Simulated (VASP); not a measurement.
Runs of VASP 6.6.1 on Zr. The structure is that of space group P6_3/mmc (No. 194), or close to it. The cells are those of the table. 

| cell | gap on the mesh (eV) | pressure (GPa) |
| --- | --- | --- |
| a = 3.252, b = 3.252, c = 10.572 Å, angles 90.0, 90.0, 120.0°, 4 atoms | none | (b) |
| a = 3.116, b = 3.116, c = 10.131 Å, angles 90.0, 90.0, 120.0°, 4 atoms | none | (a) |
| a = 3.208, b = 3.208, c = 10.429 Å, angles 90.0, 90.0, 120.0°, 4 atoms | none | 3.9 |
| a = 3.163, b = 3.163, c = 10.282 Å, angles 90.0, 90.0, 120.0°, 4 atoms | none | 8.4 |
| a = 3.294, b = 3.294, c = 10.711 Å, angles 90.0, 90.0, 120.0°, 4 atoms | none | -3.0 |

Alike in all rows: task single point; level BLYP; potentials or basis VASP PAW PBE potentials, release 64 (Zr_sv); no spin polarisation; k mesh 13 × 13 × 4; cutoff (eV) 520; smearing fermi-dirac 0.1 eV.

Fill in the values left out.

(a) 13.8; (b) 0.2.

Caveats: the PAW data sets were made with another functional, which shifts forces and pressure a little; the cell stands under pressure (at least some runs).

A k mesh can miss the band edges, and the runs leave out spin-orbit coupling on Zr.

A gap of «none» marks levels without a gap at the run's occupations.

Cost: 5 timed runs behind this (BLYP single point; inputs of 4 atoms) took 67 s to 1.7 min of wall time each (median 70 s), on one MPI rank of Intel Xeon 6975P-C (Granite Rapids). Launch command: `mpirun -np 1 vasp_std > vasp.out`. The hosts were shared with other jobs, which can slow a run.
